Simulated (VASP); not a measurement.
Here is a VASP 6.6.1 calculation.

File INCAR:

```
  PREC = Accurate
  ENCUT = 500
  EDIFF = 1E-6
  ISMEAR = -1
  SIGMA = 0.03
  LREAL = F
  LASPH = T
  NELM = 120
  ALGO = Normal
  ISIF = 2
  LWAVE = F
  LCHARG = T
  GGA = PE
  LELF = T
  LVHAR = T
  NBANDS = 11
  GGA_COMPAT = F
```

File KPOINTS:

```
regular mesh
0
Gamma
  12 12 12
```

POSCAR

```
AlP
1.0
    0.0000000000      2.7701882705      2.7701882705
    2.7701882705      0.0000000000      2.7701882705
    2.7701882705      2.7701882705      0.0000000000
Al P
1 1
Direct
    0.0000000000      0.0000000000      0.0000000000
    0.7500000000      0.7500000000      0.7500000000
```

Potentials or basis: VASP PAW PBE potentials, release 64 (Al, P).

Launch:

```sh
$ cat potpaw_PBE.64/Al/POTCAR potpaw_PBE.64/P/POTCAR > POTCAR
$ mpirun -np 1 vasp_std > vasp.out
```

Problem. Predict the pressure.

Solution. -1.5 GPa.

Problem. What does it give for the band gap on the k mesh?

Solution. 1.66 eV (least direct gap 2.93 eV).

A k mesh can miss the band edges.

Cost: the PBE single point behind this (2 atoms in its input) took 53 s on one MPI rank of Intel Xeon 8259CL. The host was shared with other jobs.
